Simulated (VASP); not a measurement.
# AuI3 in VASP: notebook

The runs below take AuI3 through single point, with PBE.

All numbers are computed with VASP 6.6.1; they aren't measurements. Logs are shortened: lines on timing, memory, paths and dates and some standing lists are left out, and cuts for length are marked.

## Step 1: The cell of the first run

Symmetry: P4/mmm, No. 123, tetragonal system. The conventional cell has a = 5.693 Å, b = 5.693 Å, c = 5.864 Å, α = 90.00°, β = 90.00°, γ = 90.00°. Within 3.8 Å of Au (site symmetry 4/mmm) lie 6 I at 2.85 to 2.93 Å. I (site symmetry mmm) has 2 Au at 2.85 Å within 3.8 Å. Within 3.9 Å of I (site symmetry 4/mmm) lie 2 Au at 2.93 Å.

## Step 2: Single point, PBE

Contents of INCAR:

```
SYSTEM = AuI3
PREC = Accurate
ENCUT = 520
EDIFF = 1E-6
ISMEAR = 0
SIGMA = 0.05
LREAL = .False.
LASPH = .True.
NELM = 60
ALGO = Normal
ISIF = 2
LWAVE = .False.
LCHARG = .True.
GGA = PE
LELF = .True.
LVHAR = .True.
NBANDS = 24
```

Contents of KPOINTS:

```
Automatic mesh
0
Gamma
  6 6 6
  0 0 0
```

Contents of POSCAR:

```
AuI3
1.0
    5.6929682935      0.0000000000      0.0000000000
    0.0000000000      5.6929682935      0.0000000000
    0.0000000000      0.0000000000      5.8637573423
Au I
1 3
Direct
    0.0000000000      0.0000000000      0.0000000000
    0.5000000000      0.0000000000      0.0000000000
    0.0000000000      0.0000000000      0.5000000000
    0.0000000000      0.5000000000      0.0000000000
```

Potentials or basis: VASP PAW PBE potentials, release 64 (Au, I).

Command:

```bash
> cat potpaw_PBE.64/Au/POTCAR potpaw_PBE.64/I/POTCAR > POTCAR
> mpirun -np 1 vasp_std > vasp.out
```

OUTCAR:

```text
SYSTEM = AuI3
   PREC = Accurate
   ENCUT = 520
   EDIFF = 1E-6
   ISMEAR = 0
   LREAL = .False.
   LASPH = .True.
   NELM = 60
   ISIF = 2
   GGA = PE

 ion  position               nearest neighbor table
   1  0.000  0.000  0.000-   2 2.85   4 2.85   4 2.85   2 2.85   3 2.93   3 2.93
   2  0.500  0.000  0.000-   1 2.85   1 2.85
   3  0.000  0.000  0.500-   1 2.93   1 2.93
   4  0.000  0.500  0.000-   1 2.85   1 2.85

  LATTYP: Found a simple tetragonal cell.
 ALAT       =     5.6929682935
 C/A-ratio  =     1.0300000000

  Lattice vectors:

 A1 = (   5.6929682935,   0.0000000000,   0.0000000000)
 A2 = (   0.0000000000,   5.6929682935,   0.0000000000)
 A3 = (   0.0000000000,   0.0000000000,   5.8637573423)

Analysis of symmetry for initial positions (statically):
=====================================================================
 Subroutine PRICEL returns:
 Original cell was already a primitive cell.

 Routine SETGRP: Setting up the symmetry group for a
 simple tetragonal supercell.

 Subroutine GETGRP returns: Found 16 space group operations
 (whereof 16 operations were pure point group operations)
 out of a pool of 16 trial point group operations.

The static configuration has the point symmetry D_4h.

Analysis of symmetry for dynamics (positions and initial velocities):
=====================================================================
 Subroutine PRICEL returns:
 Original cell was already a primitive cell.

 Routine SETGRP: Setting up the symmetry group for a
 simple tetragonal supercell.

 Subroutine GETGRP returns: Found 16 space group operations
 (whereof 16 operations were pure point group operations)
 out of a pool of 16 trial point group operations.

The dynamic configuration has the point symmetry D_4h.

 Subroutine INISYM returns: Found 16 space group operations
 (whereof 16 operations are pure point group operations),
 and found     1 'primitive' translations

----------------------------------------------------------------------------------------

                                     Primitive cell

  volume of cell :     190.0437

  direct lattice vectors                    reciprocal lattice vectors
     5.692968293  0.000000000  0.000000000     0.175655291  0.000000000  0.000000000
     0.000000000  5.692968293  0.000000000     0.000000000  0.175655291  0.000000000
     0.000000000  0.000000000  5.863757342     0.000000000  0.000000000  0.170539117

  length of vectors
     5.692968293  5.692968293  5.863757342     0.175655291  0.175655291  0.170539117

  position of ions in fractional coordinates (direct lattice)
     0.000000000  0.000000000  0.000000000
     0.500000000  0.000000000  0.000000000
     0.000000000  0.000000000  0.500000000
     0.000000000  0.500000000  0.000000000

  ion indices of the primitive-cell ions
   primitive index   ion index
                 1           1
                 2           2
                 3           3
                 4           4

----------------------------------------------------------------------------------------

 KPOINTS: Automatic mesh

Automatic generation of k-mesh.
 Grid dimensions read from file:
 generate k-points for:    6    6    6

 Generating k-lattice:

  Cartesian coordinates                     Fractional coordinates (reciprocal lattice)
     0.029275882  0.000000000  0.000000000     0.166666667  0.000000000  0.000000000
     0.000000000  0.029275882  0.000000000     0.000000000  0.166666667  0.000000000
     0.000000000  0.000000000  0.028423186     0.000000000  0.000000000  0.166666667

  Length of vectors
     0.029275882  0.029275882  0.028423186

  Shift w.r.t. Gamma in fractional coordinates (k-lattice)
     0.000000000  0.000000000  0.000000000

 Subroutine IBZKPT returns following result:
 ===========================================

 Found     40 irreducible k-points:

 Following reciprocal coordinates:
            Coordinates               Weight
  0.000000  0.000000  0.000000      1.000000
  0.166667  0.000000  0.000000      4.000000
  0.333333  0.000000  0.000000      4.000000
  0.500000  0.000000  0.000000      2.000000
  0.166667  0.166667  0.000000      4.000000
  0.333333  0.166667  0.000000      8.000000
[... 16 lines left out ...]
  0.333333  0.000000  0.333333      8.000000
  0.500000  0.000000  0.333333      4.000000
 [... further k-points ...]
   k-points           NKPTS =     40   k-points in BZ     NKDIM =     40   number of bands    NBANDS=     24
   number of dos      NEDOS =    301   number of ions     NIONS =      4
   total plane-waves  NPLWV =  84672
   dimension x,y,z NGX =    42 NGY =   42 NGZ =   48
   dimension x,y,z NGXF=    84 NGYF=   84 NGZF=   96
   ions per type =               1   3
   NGX,Y,Z   is equivalent  to a cutoff of  12.26, 12.26, 13.61 a.u.
   NGXF,Y,Z  is equivalent  to a cutoff of  24.53, 24.53, 27.22 a.u.
 SYSTEM =  AuI3
   PREC   = accura    normal or accurate (medium, high low for compatibility)
   ISTART =      0    job   : 0-new  1-cont  2-samecut
   ICHARG =      2    charge: 1-file 2-atom 10-const
   ISPIN  =      1    spin polarized calculation?
   LNONCOLLINEAR =      F non collinear calculations
   LSORBIT =      F    spin-orbit coupling
   LASPH  =      T    aspherical Exc in radial PAW
   ENCUT  =  520.0 eV  38.22 Ry    6.18 a.u.  10.59 10.59 10.90*2*pi/ulx,y,z
   NELM   =     60;   NELMIN=  2; NELMDL= -5     # of ELM steps
   EDIFF  = 0.1E-05   stopping-criterion for ELM
   LREAL  =      F    real-space projection
   EDIFFG = 0.1E-04   stopping-criterion for IOM
   NSW    =      0    number of steps for IOM
   IBRION =     -1    ionic relax: 0-MD 1-quasi-New 2-CG
   NFREE  =      0    steps in history (QN), initial steepest desc. (CG)
   ISIF   =      2    stress and relaxation
   ISYM   =      2    0-nonsym 1-usesym 2-fastsym
   POTIM  = 0.5000    time-step for ionic-motion
   TEBEG  =    0.0;   TEEND  =   0.0 temperature during run
   PSTRESS=    0.0 pullay stress
   NELECT =      32.0000    total number of electrons
   NUPDOWN=      -1.0000    fix difference up-down
   EMIN   =  10.00;   EMAX   =-10.00  energy-range for DOS
   EFERMI =   0.00;   METHOD = LEGACY
   ISMEAR =     0;   SIGMA  =   0.05  broadening in eV -4-tet -1-fermi 0-gaus
   EFERMI_NEDOS =   21; number of points for ismear=-14 and -15
   IALGO  =     38    algorithm
   IMIX   =      4    mixing-type and parameters
     AMIX     =   0.40;   BMIX     =  1.00
     AMIX_MAG =   1.60;   BMIX_MAG =  1.00
  volume/ion in A,a.u.               =      47.51       320.62
  Fermi-wavevector in a.u.,A,eV,Ry     =   0.904011  1.708333 11.119166  0.817236
  Thomas-Fermi vector in A             =   2.027406
   LORBIT       =      0    0 simple, 1 ext, 2 COOP (PROOUT), +10 PAW based schemes
   GGA     = PE    functional components
   LHFCALC =     F    Hartree Fock is set to
   AEXX    =    0.0000 exact exchange contribution
   IVDW    =     0    specifies the selected vdW correction
   LEPSILON=     F    determine dielectric tensor
   LRPA    =     F    only Hartree local field effects (RPA)
 non-spin polarized calculation
 Gauss-broadening in eV      SIGMA  =   0.05
  energy-cutoff  :      520.00
  volume of cell :      190.04
 maximum number of plane-waves:      5152
   NGX = 21   NGY = 21   NGZ = 21

 number of electron      31.9999996 magnetization

 Free energy of the ion-electron system (eV)
  ---------------------------------------------------
  ext. energy  EPLUGINS =         0.00000000
  ---------------------------------------------------
  free energy    TOTEN  =        -7.26703356 eV

  energy without entropy =       -7.25552086  energy(sigma->0) =       -7.26127721

 E-fermi :   0.6536     XC(G=0):  -7.1689

 val. band max:        0.6450087132   @ k =   0.5000   0.3333   0.5000
 cond. band min:       0.6566567287   @ k =   0.5000   0.5000   0.3333
 fundamental gap:      0.0116480155
 Fermi energy:         0.6536075411

 k-point     1 :       0.0000    0.0000    0.0000
  band No.  band energies     occupation
      1     -11.5602      2.00000
      2     -10.8046      2.00000
      3     -10.6989      2.00000
      4      -2.7869      2.00000
      5      -2.7259      2.00000
      6      -2.7259      2.00000
[... 16 lines left out ...]
     23       8.1144      0.00000
     24       8.2335      0.00000

 k-point     2 :       0.1667    0.0000    0.0000
  band No.  band energies     occupation
      1     -11.5051      2.00000
      2     -10.8229      2.00000
      3     -10.7036      2.00000
      4      -3.4142      2.00000
      5      -2.8617      2.00000
      6      -2.8012      2.00000
[... 16 lines left out ...]
     23       8.2230      0.00000
     24       8.3640      0.00000

 k-point     3 :       0.3333    0.0000    0.0000
  band No.  band energies     occupation
      1     -11.3733      2.00000
      2     -10.8824      2.00000
      3     -10.7097      2.00000
      4      -4.1906      2.00000
      5      -2.9671      2.00000
      6      -2.9087      2.00000
[... 16 lines left out ...]
     23       8.7330      0.00000
     24       8.7521      0.00000

 k-point     4 :       0.5000    0.0000    0.0000
  band No.  band energies     occupation
      1     -11.2851      2.00000
      2     -10.9349      2.00000
      3     -10.7115      2.00000
      4      -4.4789      2.00000
      5      -3.0093      2.00000
      6      -2.9520      2.00000
[... 16 lines left out ...]
     23       8.9295      0.00000
     24       9.1052      0.00000

 k-point     5 :       0.1667    0.1667    0.0000
  band No.  band energies     occupation
      1     -11.4500      2.00000
      2     -10.8353      2.00000
      3     -10.7118      2.00000
      4      -3.4345      2.00000
      5      -3.3621      2.00000
      6      -2.9025      2.00000
[... 16 lines left out ...]
     23       8.4547      0.00000
     24       8.4955      0.00000

 k-point     6 :       0.3333    0.1667    0.0000
  band No.  band energies     occupation
      1     -11.3176      2.00000
      2     -10.8831      2.00000
      3     -10.7252      2.00000
      4      -4.1997      2.00000
      5      -3.3765      2.00000
      6      -3.0289      2.00000
[... 16 lines left out ...]
     23       8.8022      0.00000
     24       8.8441      0.00000
[... 379 lines left out ...]
 k-point    21 :       0.0000    0.0000    0.3333
  band No.  band energies     occupation
      1     -11.4430      2.00000
      2     -10.8018      2.00000
      3     -10.7552      2.00000
      4      -3.8810      2.00000
      5      -2.8571      2.00000
      6      -2.8571      2.00000
[... 16 lines left out ...]
     23       8.6541      0.00000
     24       8.6541      0.00000

 k-point    22 :       0.1667    0.0000    0.3333
  band No.  band energies     occupation
      1     -11.3885      2.00000
      2     -10.8193      2.00000
      3     -10.7543      2.00000
      4      -3.8877      2.00000
      5      -3.3868      2.00000
      6      -2.9243      2.00000
[... 16 lines left out ...]
     23       8.7043      0.00000
     24       8.8078      0.00000

 k-point    23 :       0.3333    0.0000    0.3333
  band No.  band energies     occupation
      1     -11.2571      2.00000
      2     -10.8752      2.00000
      3     -10.7513      2.00000
      4      -4.2647      2.00000
      5      -3.8434      2.00000
      6      -3.0641      2.00000
[... 16 lines left out ...]
     23       8.3929      0.00000
     24       8.5136      0.00000

 k-point    24 :       0.5000    0.0000    0.3333
  band No.  band energies     occupation
      1     -11.1642      2.00000
      2     -10.9291      2.00000
      3     -10.7496      2.00000
      4      -4.5666      2.00000
      5      -3.8483      2.00000
      6      -3.1273      2.00000
[... 16 lines left out ...]
     23       8.1899      0.00000
     24       8.5643      0.00000

 [... further k-points ...]

------------------------ aborting loop because EDIFF is reached ----------------------------------------

  FORCE on cell =-STRESS in cart. coord.  units (eV):
  Direction    XX          YY          ZZ          XY          YZ          ZX
  --------------------------------------------------------------------------------------
  -------------------------------------------------------------------------------------
  Total       -0.4835921     -0.4835921     -1.7633873      0.0000000      0.0000000      0.0000000
  in kB       -4.0769585     -4.0769585    -14.8663646      0.0000000      0.0000000      0.0000000
  external PRESSURE =      -7.6734272 kB  Pullay stress =       0.0000000 kB

 VOLUME and BASIS-vectors are now :
 -----------------------------------------------------------------------------
  energy-cutoff  :      520.00
  volume of cell :      190.04
      direct lattice vectors                 reciprocal lattice vectors
     5.692968293  0.000000000  0.000000000     0.175655291  0.000000000  0.000000000
     0.000000000  5.692968293  0.000000000     0.000000000  0.175655291  0.000000000
     0.000000000  0.000000000  5.863757342     0.000000000  0.000000000  0.170539117

 POSITION                                       TOTAL-FORCE (eV/Angst)
 -----------------------------------------------------------------------------------
      0.00000      0.00000      0.00000         0.000000      0.000000      0.000000
      2.84648      0.00000      0.00000         0.000000      0.000000      0.000000
      0.00000      0.00000      2.93188         0.000000      0.000000      0.000000
      0.00000      2.84648      0.00000         0.000000      0.000000      0.000000
 -----------------------------------------------------------------------------------
    total drift:                               -0.000000     -0.000000     -0.000000

  FREE ENERGIE OF THE ION-ELECTRON SYSTEM (eV)
  ---------------------------------------------------
  free  energy   TOTEN  =        -7.2670335647 eV

  energy  without entropy=       -7.2555208624  energy(sigma->0) =       -7.26127721
```

It took 85 s on 1 thread of Intel Xeon 6975P-C (Granite Rapids), shared host; peak memory 0.38 GiB.

Results:

```yaml
Free_energy: -7.2670 eV
Pressure: -0.8 GPa
Band_gap_on_the_k_mesh: zero (bands 16 and 17 overlap by 1.92 eV)
```

Levels at points of the mesh, in eV from the Fermi level:
```tsv
k point	band 12	band 13	band 14	band 15	band 16	band 17	band 18	band 19	band 20	band 21
(0.00, 0.00, 0.00)	-0.67	-0.63	-0.63	-0.37	-0.37	-0.35	-0.28	5.04	6.89	6.97
(0.50, 0.00, 0.00)	-1.40	-0.81	-0.59	-0.59	-0.47	-0.46	3.78	6.30	6.37	7.59
(0.50, 0.50, 0.00)	-1.04	-1.04	-0.57	-0.57	0.20	1.72	5.23	5.92	5.92	7.01
(0.00, 0.00, 0.50)	-1.48	-0.81	-0.56	-0.56	-0.48	-0.48	3.25	6.16	6.31	7.43
(0.50, 0.00, 0.50)	-1.17	-1.15	-0.58	-0.54	0.17	1.49	4.92	5.74	6.02	7.06
(0.50, 0.50, 0.50)	-1.22	0.18	0.18	0.21	1.44	1.73	4.93	5.23	5.23	5.43
```

Caveat: spin-orbit coupling is left out, which moves the levels of the heavy elements.

(Part 1 of 2 ends here.)
